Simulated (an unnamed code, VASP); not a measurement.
One calculation of Cu, two programs

```
Cu
1.0
     4.15887    0.00000    0.00000
    -3.44491    2.32999    0.00000
     0.00000    0.00000    2.47550
Cu
2
Cartesian
  -2.4270 2.0181 0.6189
  3.1410 0.3119 1.8566
```

Alike in both runs: task relaxation of cell and atoms; functional PBEsol; dispersion D3(BJ); k mesh 14 × 14 × 13; occupations fermi-dirac, width 0.05 eV; no spin polarisation.

|  | VASP | unnamed code |
| --- | --- | --- |
| version | VASP 6.6.1 | unnamed code |
| potentials or method | VASP PAW PBE potentials, release 64 (Cu), cutoff 600 eV | plane waves, PAW |
| valence electrons in the cell | 22 | 38 |

```tsv
	VASP	unnamed code	unnamed code less VASP
relaxed volume (Å³/atom)	11.38	11.34	-0.047
relaxed length of the cell vector where the two differ most in proportion (Å)	2.440	2.435	-0.0044
```

VASP's potentials were made for PBE, not for PBEsol. VASP's potentials hold 22 valence electrons a cell and the unnamed code's 38, so a difference there can come from the potentials and not from the codes.
